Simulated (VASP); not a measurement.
# Ag: single point with PBEsol

The system is Ag.

```
Ag
1.0
     3.78167    0.00000    0.00000
    -1.89084    3.27502    0.00000
     0.00000    0.00000    4.29043
Ag
3
Direct
  0.22540 0.00000 0.33333
  0.00000 0.22540 0.66667
  0.77460 0.77460 0.00000
```

```yaml
Program: VASP 6.6.1
Task: single point
Functional: PBEsol
Potentials_or_basis: VASP PAW PBE potentials, release 64 (Ag_sv_GW)
Cutoff: 630 eV
k_mesh: 6 × 6 × 4
Occupations: gaussian, width 0.1 eV
Spin: no spin polarisation
Dipole_correction: no
Further_INCAR_settings: ALGO = Normal; EDIFF = 1e-06; NBANDS = 36
```

| Item | Value |
| --- | --- |
| Pressure | 70.6 GPa |
| Largest force | 15.885 eV/Å |
| Band gap on the k mesh | zero (an odd number of electrons rules out a gap without spin polarisation) |

Forces in eV/Å, atoms in the order of the input:
```
Ag   15.885   0.000   0.000
Ag   -7.942  13.757   0.000
Ag   -7.942 -13.757   0.000
```

Stress tensor (GPa, compression positive):
```
 52.39   0.00   0.00
  0.00  52.39   0.00
  0.00   0.00 106.94
```

Levels at points of the mesh, in eV from the Fermi level:
```csv
k point,band 27,band 28,band 29,band 30,band 31,band 32
"(0.00, 0.00, 0.00)",-2.31,-1.78,3.06,3.06,8.70,9.10
"(0.50, 0.00, 0.00)",-2.35,-1.74,-1.54,4.47,4.96,6.62
"(0.00, 0.00, 0.50)",-2.31,-1.46,-1.46,9.17,9.17,9.34
"(0.50, 0.00, 0.50)",-2.22,-1.15,-0.22,0.60,1.71,6.41
```

Wall time 74 s on 1 thread of Intel(R) Xeon(R) Platinum 8375C CPU @ 2.90GHz (Ice Lake), on a shared host, peak memory 0.22 GiB.

Caveat: the k points lie up to 0.37 Å⁻¹ apart, too coarse for converged energies and pressures of a metal; the PAW data sets were made with another functional, which shifts forces and pressure a little.
